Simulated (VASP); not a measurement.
# B6As (R-3m) in VASP: notebook

Aim: see how the results for B6As move with the level of theory and the settings. Levels: PBEsol, r2SCAN. Tasks: electric field gradients.

Program: VASP 6.6.1. These are calculated values, not measurements. Logs are shortened: lines on timing, memory, paths and dates and some standing lists are left out, and cuts for length are marked.

**1. The cell of the first run**

The structure is trigonal, space group R-3m (No. 166). Conventional cell: a = 6.137 Å, b = 6.137 Å, c = 11.895 Å, α = 90.00°, β = 90.00°, γ = 120.00°. Within 2.4 Å of B (site symmetry m) lie 6 B at 1.77 to 1.90 Å. B (site symmetry m) has 5 B at 1.73 to 1.81 Å and 1 As at 2.00 Å within 2.3 Å. As (site symmetry 3m) has 3 B at 2.00 Å and 1 As at 2.39 Å within 2.6 Å.

**2. Electric field gradients, PBEsol**

Input file INCAR:

```
SYSTEM = B6As
  ALGO = Normal
  EDIFF = 1E-8
  ENCUT = 520
  GGA = PS
  ISIF = 2
  ISMEAR = -1
  LASPH = .True.
  LCHARG = .False.
  LEFG = .True.
  LREAL = .False.
  LWAVE = .False.
  NBANDS = 36
  NELM = 60
  PREC = Accurate
  SIGMA = 0.05
```

Input file KPOINTS:

```
k-points
0
Gamma
  6 6 6
  0 0 0
```

Input file POSCAR:

```
B6As
1.0
    3.0684222178      1.7715543934      3.9649353976
   -3.0684222178      1.7715543934      3.9649353976
    0.0000000000     -3.5431087869      3.9649353976
B As
12 2
Direct
    0.0152897200      0.0152897200      0.3248784800
    0.0152897200      0.3248784800      0.0152897200
    0.8218557000      0.2724864900      0.8218557000
    0.8218557000      0.8218557000      0.2724864900
    0.2724864900      0.8218557000      0.8218557000
    0.7275135100      0.1781443000      0.1781443000
    0.1781443000      0.7275135100      0.1781443000
    0.1781443000      0.1781443000      0.7275135100
    0.9847102800      0.6751215200      0.9847102800
    0.9847102800      0.9847102800      0.6751215200
    0.6751215200      0.9847102800      0.9847102800
    0.3248784800      0.0152897200      0.0152897200
    0.6005523500      0.6005523500      0.6005523500
    0.3994476500      0.3994476500      0.3994476500
```

Potentials or basis: VASP PAW PBE potentials, release 64 (B, As).

The run is started by

```bash
$ cat potpaw_PBE.64/B/POTCAR potpaw_PBE.64/As/POTCAR > POTCAR
$ mpirun -np 1 vasp_std > vasp.out
```

OUTCAR:

```text
SYSTEM = B6As
   EDIFF = 1E-8
   ENCUT = 520
   GGA = PS
   ISIF = 2
   ISMEAR = -1
   LASPH = .True.
   LREAL = .False.
   NELM = 60
   PREC = Accurate

 ion  position               nearest neighbor table
   1  0.015  0.015  0.325-  10 1.77   7 1.78   6 1.78   4 1.81   2 1.90  12 1.90
   2  0.015  0.325  0.015-   9 1.77   6 1.78   8 1.78   3 1.81   1 1.90  12 1.90
   3  0.822  0.272  0.822-   8 1.73   6 1.73  11 1.78  10 1.78   2 1.81  13 2.00
   4  0.822  0.822  0.272-   6 1.73   7 1.73   9 1.78  11 1.78   1 1.81  13 2.00
   5  0.272  0.822  0.822-   8 1.73   7 1.73   9 1.78  10 1.78  12 1.81  13 2.00
   6  0.728  0.178  0.178-   4 1.73   3 1.73   2 1.78   1 1.78  11 1.81  14 2.00
   7  0.178  0.728  0.178-   4 1.73   5 1.73  12 1.78   1 1.78   9 1.81  14 2.00
   8  0.178  0.178  0.728-   3 1.73   5 1.73   2 1.78  12 1.78  10 1.81  14 2.00
   9  0.985  0.675  0.985-   2 1.77   5 1.78   4 1.78   7 1.81  10 1.90  11 1.90
  10  0.985  0.985  0.675-   1 1.77   3 1.78   5 1.78   8 1.81   9 1.90  11 1.90
  11  0.675  0.985  0.985-  12 1.77   3 1.78   4 1.78   6 1.81  10 1.90   9 1.90
  12  0.325  0.015  0.015-  11 1.77   7 1.78   8 1.78   5 1.81   1 1.90   2 1.90
  13  0.601  0.601  0.601-   4 2.00   3 2.00   5 2.00  14 2.39
  14  0.399  0.399  0.399-   8 2.00   7 2.00   6 2.00  13 2.39

  LATTYP: Found a trigonal (rhomboedric) cell.
 ALAT       =     5.3173614305
 COS(alpha) =     0.3340097504

  Lattice vectors:

 A1 = (   3.0684222178,   1.7715543934,   3.9649353976)
 A2 = (  -3.0684222178,   1.7715543934,   3.9649353976)
 A3 = (   0.0000000000,  -3.5431087869,   3.9649353976)

Analysis of symmetry for initial positions (statically):
=====================================================================
 Subroutine PRICEL returns:
 Original cell was already a primitive cell.

 Routine SETGRP: Setting up the symmetry group for a
 trigonal (rhombohedral) supercell.

 Subroutine GETGRP returns: Found 12 space group operations
 (whereof 12 operations were pure point group operations)
 out of a pool of 12 trial point group operations.

The static configuration has the point symmetry D_3d.

Analysis of symmetry for dynamics (positions and initial velocities):
=====================================================================
 Subroutine PRICEL returns:
 Original cell was already a primitive cell.

 Routine SETGRP: Setting up the symmetry group for a
 trigonal (rhombohedral) supercell.

 Subroutine GETGRP returns: Found 12 space group operations
 (whereof 12 operations were pure point group operations)
[... 1119 lines left out ...]
      1.68570     -0.97324      7.59760         0.021093     -0.012178      0.009020
      0.00000      1.94647      7.59760         0.000000      0.024356      0.009020
     -1.68570     -0.97324      7.59760        -0.021093     -0.012178      0.009020
      1.68570      0.97324      4.29721         0.021093      0.012178     -0.009020
     -1.68570      0.97324      4.29721        -0.021093      0.012178     -0.009020
      0.00000     -1.94647      4.29721         0.000000     -0.024356     -0.009020
      0.94995     -0.54845     10.48544        -0.025575      0.014766      0.000247
      0.00000      1.09691     10.48544         0.000000     -0.029532      0.000247
     -0.94995     -0.54845     10.48544         0.025575      0.014766      0.000247
      0.94995      0.54845      1.40937        -0.025575     -0.014766     -0.000247
      0.00000     -0.00000      7.14345         0.000000     -0.000000      0.059114
      0.00000     -0.00000      4.75135         0.000000      0.000000     -0.059114
 -----------------------------------------------------------------------------------
    total drift:                                0.000000     -0.000000     -0.000000

  FREE ENERGIE OF THE ION-ELECTRON SYSTEM (eV)
  ---------------------------------------------------
  free  energy   TOTEN  =       -97.0297850342 eV

  energy  without entropy=      -97.0297850341  energy(sigma->0) =      -97.02978503

 Electric field gradients (V/A^2)
---------------------------------------------------------------------
 ion       V_xx      V_yy      V_zz      V_xy      V_xz      V_yz
---------------------------------------------------------------------
   1       5.427    -2.393    -3.033    -0.000    -0.000    11.729
   2      -0.438     3.472    -3.033     3.386    10.158    -5.865
   3       0.991    -1.256     0.265    -1.946     0.791    -0.457
   4      -2.379     2.114     0.265     0.000    -0.000     0.914
   5       0.991    -1.256     0.265     1.946    -0.791    -0.457
   6       0.991    -1.256     0.265     1.946    -0.791    -0.457
   7       0.991    -1.256     0.265    -1.946     0.791    -0.457
   8      -2.379     2.114     0.265     0.000    -0.000     0.914
   9      -0.438     3.472    -3.033     3.386    10.158    -5.865
  10       5.427    -2.393    -3.033     0.000     0.000    11.729
  11      -0.438     3.472    -3.033    -3.386   -10.158    -5.865
  12      -0.438     3.472    -3.033    -3.386   -10.158    -5.865
  13     -91.274   -91.274   182.548    -0.000    -0.000     0.000
  14     -91.274   -91.274   182.548     0.000     0.000     0.000
---------------------------------------------------------------------

 Electric field gradients after diagonalization (V/A^2)
 (convention: |V_zz| > |V_xx| > |V_yy|)
----------------------------------------------------------------------
 ion       V_xx      V_yy      V_zz     asymmetry (V_yy - V_xx)/ V_zz
----------------------------------------------------------------------
   1       9.020     5.427   -14.447       0.249
   2       9.020     5.427   -14.447       0.249
   3      -2.379    -0.110     2.489       0.912
   4      -2.379    -0.110     2.489       0.912
   5      -2.379    -0.110     2.489       0.912
   6      -2.379    -0.110     2.489       0.912
   7      -2.379    -0.110     2.489       0.912
   8      -2.379    -0.110     2.489       0.912
   9       9.020     5.427   -14.447       0.249
  10       9.020     5.427   -14.447       0.249
  11       9.020     5.427   -14.447       0.249
  12       9.020     5.427   -14.447       0.249
  13     -91.274   -91.274   182.548       0.000
  14     -91.274   -91.274   182.548       0.000
----------------------------------------------------------------------

           NMR quadrupolar parameters

 Cq : quadrupolar parameter    Cq=e*Q*V_zz/h
 eta: asymmetry parameters     (V_yy - V_xx)/ V_zz
 Q  : nuclear electric quadrupole moment in mb (millibarn)
----------------------------------------------------------------------
 ion       Cq(MHz)       eta       Q (mb)
----------------------------------------------------------------------
   1      -0.035       0.249       1.000
   2      -0.035       0.249       1.000
   3       0.006       0.912       1.000
   4       0.006       0.912       1.000
   5       0.006       0.912       1.000
   6       0.006       0.912       1.000
   7       0.006       0.912       1.000
   8       0.006       0.912       1.000
   9      -0.035       0.249       1.000
  10      -0.035       0.249       1.000
  11      -0.035       0.249       1.000
  12      -0.035       0.249       1.000
  13       0.441       0.000       1.000
  14       0.441       0.000       1.000
----------------------------------------------------------------------
```

Wall time 2.7 min (1 thread of Intel Xeon 8259CL, shared host); peak memory 0.27 GiB.

What came out:

```
Free energy                             : -97.0298 eV
Pressure                                : -1.0 GPa
Largest force                           : 0.059 eV/Å
Band gap on the k mesh                  : 2.64 eV (least direct gap 2.67 eV)
Largest electric field gradient by atom : B -14.4, +2.5 (each value once); As +182.5 V/Å²
```

Forces in eV/Å, atoms in the order of the input:
```
B    0.000  0.030  0.000
B    0.026 -0.015  0.000
B    0.021 -0.012  0.009
B    0.000  0.024  0.009
B   -0.021 -0.012  0.009
B    0.021  0.012 -0.009
B   -0.021  0.012 -0.009
B    0.000 -0.024 -0.009
B   -0.026  0.015  0.000
B    0.000 -0.030  0.000
B    0.026  0.015  0.000
B   -0.026 -0.015  0.000
As   0.000  0.000  0.059
As   0.000  0.000 -0.059
```

Electric field gradients, principal values (V/Å²):
```
 atom    least   middle  greatest (by size)
  1 B    5.427    9.020             -14.447
  2 B    5.427    9.020             -14.447
  3 B   -0.110   -2.379               2.489
  4 B   -0.110   -2.379               2.489
  5 B   -0.110   -2.379               2.489
  6 B   -0.110   -2.379               2.489
  7 B   -0.110   -2.379               2.489
  8 B   -0.110   -2.379               2.489
  9 B    5.427    9.020             -14.447
 10 B    5.427    9.020             -14.447
 11 B    5.427    9.020             -14.447
 12 B    5.427    9.020             -14.447
13 As  -91.274  -91.274             182.548
14 As  -91.274  -91.274             182.548
```

Caveat: without QUAD_EFG the Cq values of the log hold for a quadrupole moment of 1 mb, not for the nuclei; the PAW data sets were made with another functional, which shifts forces and pressure a little.

**3. Electric field gradients, r2SCAN**

POSCAR is that of step 2.

Input file INCAR.step1:

```
PREC = Accurate
ENCUT = 520
ISMEAR = -1
SIGMA = 0.05
LREAL = False
LASPH = True
NELM = 100
NBANDS = 36
GGA = PE
ALGO = Normal
EDIFF = 1E-4
LWAVE = True
LCHARG = False
```

Input file INCAR.step2:

```
PREC = Accurate
ENCUT = 520
EDIFF = 1E-8
ISMEAR = -1
SIGMA = 0.05
LREAL = False
LASPH = True
NELM = 100
ALGO = Normal
ISIF = 2
LWAVE = False
LCHARG = False
METAGGA = R2SCAN
LMIXTAU = True
LEFG = True
NBANDS = 36
ISTART = 1
```

Input file KPOINTS:

```
regular mesh
0
Gamma
  6 6 6
```

Potentials or basis: VASP PAW PBE potentials, release 64 (B, As).

The run is started by

```bash
$ cat potpaw_PBE.64/B/POTCAR potpaw_PBE.64/As/POTCAR > POTCAR
$ cp INCAR.step1 INCAR
$ mpirun -np 1 vasp_std > vasp.out
$ cp INCAR.step2 INCAR
$ mpirun -np 1 vasp_std > vasp.out
```

OUTCAR:

```text
PREC = Accurate
   ENCUT = 520
   EDIFF = 1E-8
   ISMEAR = -1
   LREAL = False
   LASPH = True
   NELM = 100
   ISIF = 2
   METAGGA = R2SCAN
   ISTART = 1

 ion  position               nearest neighbor table
   1  0.015  0.015  0.325-  10 1.77   7 1.78   6 1.78   4 1.81   2 1.90  12 1.90
   2  0.015  0.325  0.015-   9 1.77   6 1.78   8 1.78   3 1.81   1 1.90  12 1.90
   3  0.822  0.272  0.822-   8 1.73   6 1.73  11 1.78  10 1.78   2 1.81  13 2.00
   4  0.822  0.822  0.272-   6 1.73   7 1.73   9 1.78  11 1.78   1 1.81  13 2.00
   5  0.272  0.822  0.822-   8 1.73   7 1.73   9 1.78  10 1.78  12 1.81  13 2.00
   6  0.728  0.178  0.178-   4 1.73   3 1.73   2 1.78   1 1.78  11 1.81  14 2.00
   7  0.178  0.728  0.178-   4 1.73   5 1.73  12 1.78   1 1.78   9 1.81  14 2.00
   8  0.178  0.178  0.728-   3 1.73   5 1.73   2 1.78  12 1.78  10 1.81  14 2.00
   9  0.985  0.675  0.985-   2 1.77   5 1.78   4 1.78   7 1.81  10 1.90  11 1.90
  10  0.985  0.985  0.675-   1 1.77   3 1.78   5 1.78   8 1.81   9 1.90  11 1.90
  11  0.675  0.985  0.985-  12 1.77   3 1.78   4 1.78   6 1.81  10 1.90   9 1.90
  12  0.325  0.015  0.015-  11 1.77   7 1.78   8 1.78   5 1.81   1 1.90   2 1.90
  13  0.601  0.601  0.601-   4 2.00   3 2.00   5 2.00  14 2.39
  14  0.399  0.399  0.399-   8 2.00   7 2.00   6 2.00  13 2.39

  LATTYP: Found a trigonal (rhomboedric) cell.
 ALAT       =     5.3173614305
 COS(alpha) =     0.3340097504

  Lattice vectors:

[... 1181 lines left out ...]
  10       5.629    -2.590    -3.039     0.000     0.000    12.061
  11      -0.535     3.574    -3.039    -3.559   -10.445    -6.030
  12      -0.535     3.574    -3.039    -3.559   -10.445    -6.030
  13     -94.317   -94.317   188.633    -0.000    -0.000     0.000
  14     -94.317   -94.317   188.633     0.000     0.000     0.000
---------------------------------------------------------------------

 Electric field gradients after diagonalization (V/A^2)
 (convention: |V_zz| > |V_xx| > |V_yy|)
----------------------------------------------------------------------
 ion       V_xx      V_yy      V_zz     asymmetry (V_yy - V_xx)/ V_zz
----------------------------------------------------------------------
   1       9.248     5.629   -14.877       0.243
   2       9.248     5.629   -14.877       0.243
   3      -2.552    -0.167     2.718       0.877
   4      -2.552    -0.167     2.718       0.877
   5      -2.552    -0.167     2.718       0.877
   6      -2.552    -0.167     2.718       0.877
   7      -2.552    -0.167     2.718       0.877
   8      -2.552    -0.167     2.718       0.877
   9       9.248     5.629   -14.877       0.243
  10       9.248     5.629   -14.877       0.243
  11       9.248     5.629   -14.877       0.243
  12       9.248     5.629   -14.877       0.243
  13     -94.317   -94.317   188.633       0.000
  14     -94.317   -94.317   188.633       0.000
----------------------------------------------------------------------

           NMR quadrupolar parameters

 Cq : quadrupolar parameter    Cq=e*Q*V_zz/h
 eta: asymmetry parameters     (V_yy - V_xx)/ V_zz
 Q  : nuclear electric quadrupole moment in mb (millibarn)
----------------------------------------------------------------------
 ion       Cq(MHz)       eta       Q (mb)
----------------------------------------------------------------------
   1      -0.036       0.243       1.000
   2      -0.036       0.243       1.000
   3       0.007       0.877       1.000
   4       0.007       0.877       1.000
   5       0.007       0.877       1.000
   6       0.007       0.877       1.000
   7       0.007       0.877       1.000
   8       0.007       0.877       1.000
   9      -0.036       0.243       1.000
  10      -0.036       0.243       1.000
  11      -0.036       0.243       1.000
  12      -0.036       0.243       1.000
  13       0.456       0.000       1.000
  14       0.456       0.000       1.000
----------------------------------------------------------------------
```

OUTCAR.step1:

```text
PREC = Accurate
   ENCUT = 520
   ISMEAR = -1
   LREAL = False
   LASPH = True
   NELM = 100
[... 1181 lines left out ...]
      0.94995      0.54845      1.40937         0.000982      0.000567      0.010629
      0.00000     -0.00000      7.14345         0.000000     -0.000000      0.110500
      0.00000     -0.00000      4.75135         0.000000      0.000000     -0.110500
 -----------------------------------------------------------------------------------
    total drift:                                0.000000     -0.000000     -0.000000

  FREE ENERGIE OF THE ION-ELECTRON SYSTEM (eV)
  ---------------------------------------------------
  free  energy   TOTEN  =       -92.1794856538 eV

  energy  without entropy=      -92.1794856537  energy(sigma->0) =      -92.17948565
```

It took 10 min on 1 thread of Intel Xeon 8259CL, shared host; peak memory 0.29 GiB.

Results:

* Free energy: -120.4710 eV
* Pressure: 0.0 GPa
* Largest force: 0.026 eV/Å
* Band gap on the k mesh: 2.88 eV (least direct gap 2.96 eV)
* Largest electric field gradient by atom: B -14.9, +2.7 (each value once); As +188.6 V/Å²

Forces on the atoms (eV/Å):
```
B    0.000 -0.011 -0.005
B   -0.010  0.006 -0.005
B   -0.017  0.010 -0.002
B    0.000 -0.020 -0.002
B    0.017  0.010 -0.002
B   -0.017 -0.010  0.002
B    0.017 -0.010  0.002
B    0.000  0.020  0.002
B    0.010 -0.006  0.005
B    0.000  0.011  0.005
B   -0.010 -0.006  0.005
B    0.010  0.006 -0.005
As   0.000  0.000 -0.026
As   0.000  0.000  0.026
```

Electric field gradients, principal values (V/Å²):
```tsv
atom	least	middle	greatest (by size)
1 B	5.629	9.248	-14.877
2 B	5.629	9.248	-14.877
3 B	-0.167	-2.552	2.718
4 B	-0.167	-2.552	2.718
5 B	-0.167	-2.552	2.718
6 B	-0.167	-2.552	2.718
7 B	-0.167	-2.552	2.718
8 B	-0.167	-2.552	2.718
9 B	5.629	9.248	-14.877
10 B	5.629	9.248	-14.877
11 B	5.629	9.248	-14.877
12 B	5.629	9.248	-14.877
13 As	-94.317	-94.317	188.633
14 As	-94.317	-94.317	188.633
```

Caveat: without QUAD_EFG the Cq values of the log hold for a quadrupole moment of 1 mb, not for the nuclei; the PAW data sets were made with another functional, which shifts forces and pressure a little. A k mesh can miss the band edges.
